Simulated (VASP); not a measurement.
Input of a VASP 6.6.1 run:

INCAR

```
SYSTEM = W2C3
PREC = Accurate
ENCUT = 600
EDIFF = 1E-6
ISMEAR = 0
SIGMA = 0.2
LREAL = .False.
LASPH = .True.
NELM = 120
ALGO = Normal
ISIF = 2
LWAVE = .False.
LCHARG = .False.
GGA = PE
NBANDS = 28
GGA_COMPAT = .False.
```

File KPOINTS:

```
regular mesh
0
Gamma
  4 4 4
  0 0 0
```

File POSCAR:

```
W2C3
1.0
    2.2253958295     -3.3603322340      0.0000000000
    2.2253958295      3.3603322340      0.0000000000
    0.0000000000      0.0000000000      5.1577636990
W C
2 3
Direct
    0.0000000000      0.0000000000      0.5000000000
    0.0000000000      0.0000000000      0.0000000000
    0.3024780121      0.6975219879      0.0000000000
    0.6975219879      0.3024780121      0.0000000000
    0.5000000000      0.5000000000      0.0000000000
```

Potentials or basis: VASP PAW PBE potentials, release 64 (W_sv, C).

The run is started by

```bash
$ cat potpaw_PBE.64/W_sv/POTCAR potpaw_PBE.64/C/POTCAR > POTCAR
$ mpirun -np 1 vasp_std > vasp.out
```

Question: What does it give for the band gap on the k mesh?

Answer: Zero (bands 20 and 21 overlap by 1.25 eV).

Question: Estimate the pressure.

Answer: 0.3 GPa.

Question: What does it give for the largest force?

Answer: 0.054 eV/Å.

Forces in eV/Å, atoms in the order of the input:
```
W    0.000  0.000  0.000
W    0.000  0.000  0.000
C    0.000  0.054  0.000
C    0.000 -0.054  0.000
C    0.000  0.000  0.000
```

Caveat: the k points lie up to 0.42 Å⁻¹ apart, too coarse for converged energies and pressures of a metal; spin-orbit coupling is left out, which moves the levels of the heavy elements.

Time and hardware: the PBE single point behind this (5 atoms in its input) took 40 s of wall time on one MPI rank of Intel Xeon (Emerald Rapids). The host was shared with other jobs.
